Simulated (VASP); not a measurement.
A run of VASP 6.6.1:

File INCAR:

```
  ALGO = Normal
  EDIFF = 1E-6
  ENCUT = 500
  GGA = PE
  GGA_COMPAT = False
  ISIF = 2
  ISMEAR = -1
  ISPIN = 2
  LASPH = True
  LCHARG = True
  LELF = True
  LORBIT = 11
  LREAL = False
  LVHAR = True
  LWAVE = False
  MAGMOM = 0 0 0
  NBANDS = 24
  NELM = 200
  PREC = Accurate
  SIGMA = 0.02
```

KPOINTS

```
k-points
0
Gamma
  6 6 6
```

Contents of POSCAR:

```
PbSe2
1.0
    2.0150468078      1.1633878169      5.7137171036
   -2.0150468078      1.1633878169      5.7137171036
    0.0000000000     -2.3267756338      5.7137171036
Pb Se
1 2
Direct
    0.0000000000      0.0000000000      0.0000000000
    0.2362761235      0.2362761235      0.2362761235
    0.7637238765      0.7637238765      0.7637238765
```

Potentials or basis: VASP PAW PBE potentials, release 64 (Pb_d, Se).

Run with:

```bash
$ cat potpaw_PBE.64/Pb_d/POTCAR potpaw_PBE.64/Se/POTCAR > POTCAR
$ mpirun -np 1 vasp_std > vasp.out
```

Hardware: 1 thread of Intel(R) Xeon(R) Processor (Emerald Rapids), on a shared host.

Task: How long does it take, and how much memory?

Result: It took 3.6 min on 1 thread of Intel(R) Xeon(R) Processor (Emerald Rapids), with other jobs on the host, peak memory 0.44 GiB. Counts: scf iterations 13, k points 32.
